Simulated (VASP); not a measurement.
BiMo (rocksalt type): single point with LDA

BiMo (rocksalt type):

```
CELL_PARAMETERS angstrom
0.00000 2.88191 2.88191
2.88191 0.00000 2.88191
2.88191 2.88191 0.00000
ATOMIC_POSITIONS crystal
Mo 0.00000 0.00000 0.00000
Bi 0.50000 0.50000 0.50000
```

```yaml
Program: VASP 6.6.1
Task: single point
Functional: LDA
Potentials_or_basis: VASP PAW LDA potentials, release 64 (Mo_sv, Bi_d)
Cutoff: 500 eV
k_mesh: 12 × 12 × 12
Occupations: fermi-dirac, width 0.05 eV
Spin: no spin polarisation
Dipole_correction: no
Further_INCAR_settings: ALGO = Normal; EDIFF = 1e-06; NBANDS = 22
```

```json
{
  "Pressure": "-10.0 GPa",
  "Band gap on the k mesh": "zero (an odd number of electrons rules out a gap without spin polarisation)"
}
```

Levels at points of the mesh, in eV from the Fermi level:
| k point | band 11 | band 12 | band 13 | band 14 | band 15 | band 16 | band 17 | band 18 | band 19 | band 20 |
| --- | --- | --- | --- | --- | --- | --- | --- | --- | --- | --- |
| (0.00, 0.00, 0.00) | -1.00 | -1.00 | -1.00 | -0.58 | -0.58 | 1.31 | 1.31 | 1.31 | 3.95 | 6.82 |
| (0.50, 0.00, 0.00) | -5.61 | -3.11 | -3.11 | -0.07 | -0.07 | 0.46 | 3.65 | 5.72 | 5.72 | 6.48 |
| (0.50, 0.50, 0.00) | -4.05 | -2.03 | -1.10 | -1.10 | -0.09 | 0.39 | 0.39 | 1.28 | 2.71 | 8.31 |

Wall time 37 s on 1 thread of Intel Xeon 8481C (shared host), peak memory 0.2 GiB.

Caveat: the cell stands under tension; spin-orbit coupling is left out, which moves the levels of the heavy elements.
